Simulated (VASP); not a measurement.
Mo, 4 atoms in the cell. The cell holds a slab with vacuum, 4 atoms: a = 3.200 Å, b = 3.200 Å, c = 25.542 Å, α = 90.00°, β = 90.00°, γ = 90.00°. 

| Item | Value |
| --- | --- |
| Program | VASP 6.6.1 |
| Task | single point |
| Functional | LDA |
| Potentials or basis | VASP PAW LDA potentials, release 64 (Mo_sv) |
| Cutoff | 400 eV |
| k mesh | 10 × 10 × 1 |
| Occupations | methfessel-paxton, width 0.1 eV |
| Spin | no spin polarisation |
| Dipole correction | yes |
| Further INCAR settings | ALGO = Normal; EDIFF = 1e-06; NBANDS = 36; NELMDL = -8 |

Potentials or basis: VASP PAW LDA potentials, release 64 (Mo_sv).

Launch:

```sh
$ cat potpaw_LDA.64/Mo_sv/POTCAR > POTCAR
$ mpirun -np 1 vasp_std > vasp.out
```

Hardware: 1 thread of Intel(R) Xeon(R) Processor (Emerald Rapids), with other jobs on the host.

Question: Estimate the wall time of this run.

Answer: Wall time 3.6 min on 1 thread of Intel(R) Xeon(R) Processor (Emerald Rapids), on a shared host, peak memory 0.28 GiB. Counts: scf iterations 32, k points 21.
